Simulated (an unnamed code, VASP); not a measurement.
Al3Co2Ni in VASP and in the unnamed code

```xyz
6
Lattice="4.1866 0.0000 0.0000 -2.0933 3.6257 0.0000 0.0000 0.0000 5.1276" Properties=species:S:1:pos:R:3 pbc="T T T"
Al    0.0000    0.0000    0.0000
Al    2.0933    1.2086    1.7092
Al    0.0000    2.4172    3.4184
Co    2.0933    1.2086    4.2730
Co    0.0000    2.4172    0.8546
Ni    0.0000    0.0000    2.5638
```

Alike in both runs: task single point; functional PBE; k mesh 6 × 6 × 4; occupations gaussian, width 0.1 eV; collinear spin.

|  | VASP | unnamed code |
| --- | --- | --- |
| version | VASP 6.6.1 | unnamed code |
| potentials or method | VASP PAW PBE potentials, release 64 (Al, Co, Ni) | scalar-relativistic, plane waves, PAW |
| plane-wave cutoff (eV) | 520 | 420 |
| valence electrons in the cell | 37 | 61 |

The unnamed code gave:

* gap on the k mesh at the Fermi level (eV): none
* pressure (GPa): -12.3
* traceless stress, the component that is largest in VASP (GPa): -0.45
* rms of the force components (eV/Å): 0.055
* net moment per atom (μB): 0.25
* size of the moment on the site where the two differ most (μB): 0.26

Problem. Which values does VASP return?

Solution. gap on the k mesh at the Fermi level (eV): none; pressure (GPa): -12.3; traceless stress, the component that is largest in VASP (GPa): -0.45; rms of the force components (eV/Å): 0.056; net moment per atom (μB): 0.24; size of the moment on the site where the two differ most (μB): 0.24.

Site moments also hang on the region over which each program counts them. Atom by atom the forces differ by 0.001 eV/Å (rms over components). A gap of «none» marks a metal or a gap that the smearing closes. VASP's potentials hold 37 valence electrons a cell and the unnamed code's 61, so a difference there can come from the potentials and not from the codes.

Run times:

- unnamed code: 30 s of wall time on 1 thread of an AMD EPYC (Zen 3), started by `dft run input.yaml --threads 1 --pin off --max-ram 2560MiB --backend cpu --events-out ev --progress --plain --runs-dir out`.

Each time is that of a single run on a host shared with other jobs, which can slow it. A time includes anything else that the run computed. The unnamed code was a development build.
